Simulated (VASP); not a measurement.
Here is a VASP 6.6.1 calculation.

INCAR

```
PREC     = Accurate       # precision mode
ENCUT    = 1000           # plane-wave cutoff, eV
EDIFF    = 1E-6           # SCF threshold, eV
ISMEAR   = 0              # smearing method
SIGMA    = 0.01           # smearing width, eV
LREAL    = False          # projectors in reciprocal space
LASPH    = True           # aspherical terms in the spheres
NELM     = 120            # most SCF steps
ALGO     = Normal         # electronic algorithm
ISIF     = 2              # what is computed and relaxed
LWAVE    = False          # write WAVECAR
LCHARG   = False          # write CHGCAR
GGA      = PS             # functional
NBANDS   = 12             # bands
GGA_COMPAT= False        
NELMDL   = -8
```

File KPOINTS:

```
Automatic mesh
0
Gamma
  1 1 1
```

POSCAR

```
N
1.0
   10.0000000000      0.0000000000      0.0000000000
    0.0000000000     10.5000000000      0.0000000000
    0.0000000000      0.0000000000     11.0000000000
N
2
Direct
    0.5000000000      0.5000000000      0.4500092982
    0.5000000000      0.5000000000      0.5499907018
```

Potentials or basis: VASP PAW PBE potentials, release 64 (N_h).

Command:

```bash
$ cat potpaw_PBE.64/N_h/POTCAR > POTCAR
$ mpirun -np 1 vasp_gam > vasp.out
```

**Question.** What does it give for the largest force?

**Answer.** 0.229 eV/Å.

**Question.** Predict the gap between the frontier levels.

**Answer.** 8.24 eV.

Forces on the atoms (eV/Å):
```
N    0.000  0.000 -0.229
N    0.000  0.000  0.229
```

Caveat: the PAW data sets were made with another functional, which shifts forces and pressure a little.

The PBEsol single point behind this (2 atoms in its input) needed 2.3 min of wall time on one MPI rank of AMD EPYC 7R13 (Zen 3). The host was shared with other jobs.
